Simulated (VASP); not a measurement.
Wanted: the native input for a VASP 6.6.1 run.

- Task: single point
- Functional: PBE
- Potentials or basis: VASP PAW PBE potentials, release 64 (In_d, Sb, N)
- Cutoff: 600 eV
- k mesh: 4 × 4 × 4
- Occupations: gaussian, width 0.15 eV
- Spin: no spin polarisation
- Dipole correction: no
- Further INCAR settings: ALGO = Normal; EDIFF = 1e-06; NBANDS = 32

The structure of In2SbN3 lies in POSCAR:

```
In2SbN3
1.0
   -1.6091565551      2.0348240581      6.5761239603
    1.6091565551     -2.0348240581      6.5761239603
    1.6091565551      2.0348240581     -6.5761239603
In Sb N
2 1 3
Direct
    0.6628735718      0.6628735718      0.0000000000
    0.3371264282      0.3371264282      0.0000000000
    0.0000000000      0.0000000000      0.0000000000
    0.5000000000      0.0000000000      0.5000000000
    0.8324408999      0.8324408999      0.0000000000
    0.1675591001      0.1675591001      0.0000000000
```

The cell was generated, and may not be a known phase.

One way to write it, as run:

INCAR

```
SYSTEM = In2SbN3
ALGO = Normal ; EDIFF = 1E-6
ENCUT = 600 ; GGA = PE
GGA_COMPAT = .False. ; ISIF = 2
ISMEAR = 0 ; LASPH = .True.
LCHARG = .False. ; LREAL = .False.
LWAVE = .False. ; NBANDS = 32
NELM = 120 ; PREC = Accurate
SIGMA = 0.15
```

KPOINTS

```
k-points
0
Gamma
  4 4 4
  0 0 0
```

Potentials or basis: VASP PAW PBE potentials, release 64 (In_d, Sb, N).

Launch:

```console
$ cat potpaw_PBE.64/In_d/POTCAR potpaw_PBE.64/Sb/POTCAR potpaw_PBE.64/N/POTCAR > POTCAR
$ mpirun -np 1 vasp_std > vasp.out
```

It gave:

```json
{"Pressure": "-0.3 GPa", "Largest force": "0.030 eV/Å", "Band gap on the k mesh": "zero (bands 23 and 24 overlap by 2.24 eV)"}
```

Caveat: the k points lie up to 0.50 Å⁻¹ apart, too coarse for converged energies and pressures of a metal; spin-orbit coupling is left out, which moves the levels of the heavy elements.

Run time: 4.9 min on 1 thread of Intel Xeon 8481C (shared host), peak memory 0.44 GiB.
